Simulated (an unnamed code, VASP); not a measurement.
# Ge3P4: VASP beside the unnamed code

```
CELL_PARAMETERS angstrom
5.00288 0.00000 0.00000
0.00000 5.00288 0.00000
0.00000 0.00000 5.12286
ATOMIC_POSITIONS crystal
Ge 0.00000 0.50000 0.00000
Ge 0.50000 0.00000 0.00000
Ge 0.00000 0.00000 0.50000
P 0.00000 0.50000 0.50000
P 0.50000 0.00000 0.50000
P 0.50000 0.50000 0.00000
P 0.50000 0.50000 0.50000
```

Alike in both runs: functional PBE; k mesh 4 × 4 × 2; occupations gaussian, width 0.1 eV; no spin polarisation.

The unnamed code relaxed the structure, and its values are those at the end. VASP's run is a single point on that final structure, the one shown.

|  | VASP | unnamed code |
| --- | --- | --- |
| version | VASP 6.6.1 | unnamed code |
| potentials or method | VASP PAW PBE potentials, release 64 (Ge_d, P) | scalar-relativistic, plane waves, PAW |
| plane-wave cutoff (eV) | 520 | 420 |
| valence electrons in the cell | 62 | 62 |

VASP gave:

```
gap on the k mesh at the Fermi level (eV) : none
pressure (GPa)                            : -0.1
```

Problem. Which values does the unnamed code return?

Solution. gap on the k mesh at the Fermi level (eV): none; pressure (GPa): 0.0.

A gap of «none» marks a metal or a gap that the smearing closes.

The k mesh is coarse, so the values compare programs but aren't converged.

Cost of the runs:

- unnamed code: 50 s of wall time on 1 thread of an Intel Xeon at 2.6 GHz (Ice Lake), started by `dft run input.yaml --threads 1 --pin off --max-ram 2048MiB --backend cpu --events-out ev --progress --plain --runs-dir out`.

Each run was timed once on a shared host, so it is rough. The unnamed code's time covers its whole relaxation, of 14 steps. The unnamed code was a development build. These times show the scale of the cost.
